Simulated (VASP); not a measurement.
Set up this calculation in VASP 6.6.1, as the native input.

* Task: single point
* Functional: LDA
* Potentials or basis: VASP PAW LDA potentials, release 64 (Al, Au)
* Cutoff: 520 eV
* k mesh: 16 × 16 × 16
* Occupations: gaussian, width 0.15 eV
* Spin: no spin polarisation
* Dipole correction: no
* Further INCAR settings: ALGO = Fast; EDIFF = 1e-06; NBANDS = 20

The structure of AlAu2 lies in POSCAR:

```
AlAu2
1.0
   -1.6827788245      1.6827788245      4.1734597627
    1.6827788245     -1.6827788245      4.1734597627
    1.6827788245      1.6827788245     -4.1734597627
Al Au
1 2
Direct
    0.0000000000      0.0000000000      0.0000000000
    0.6512674388      0.6512674388      0.0000000000
    0.3487325612      0.3487325612      0.0000000000
```

This cell differs from its parent crystal: atoms shifted along a free coordinate, c/a of the conventional cell at fixed volume 2.4801.

These files were run (other wordings do the same):

INCAR

```
SYSTEM = AlAu2
PREC     = Accurate       ! precision mode
ENCUT    = 520            ! plane-wave cutoff, eV
EDIFF    = 1E-6           ! SCF threshold, eV
ISMEAR   = 0              ! smearing method
SIGMA    = 0.15           ! smearing width, eV
LREAL    = .False.        ! projectors in reciprocal space
LASPH    = .True.         ! aspherical terms in the spheres
NELM     = 100            ! most SCF steps
ALGO     = Fast           ! electronic algorithm
ISIF     = 2              ! what is computed and relaxed
LWAVE    = .False.        ! write WAVECAR
LCHARG   = .False.        ! write CHGCAR
GGA      = CA             ! functional
NBANDS   = 20             ! bands
```

KPOINTS

```
regular mesh
0
Gamma
  16 16 16
  0 0 0
```

Potentials or basis: VASP PAW LDA potentials, release 64 (Al, Au).

Run with:

```sh
$ cat potpaw_LDA.64/Al/POTCAR potpaw_LDA.64/Au/POTCAR > POTCAR
$ mpirun -np 1 vasp_std > vasp.out
```

Results of the run:

The pressure is 3.9 GPa and the largest force is 2.011 eV/Å. The band gap on the k mesh is zero (an odd number of electrons rules out a gap without spin polarisation).

Caveat: the stress differs along the axes, from -1 to 14 GPa; spin-orbit coupling is left out, which moves the levels of the heavy elements; forces of over 1 eV/Å act on the atoms, so gaps and moduli don't describe the material at rest.

Wall time 15 min on 1 thread of Intel Xeon 8259CL, with other jobs on the host, peak memory 0.38 GiB.
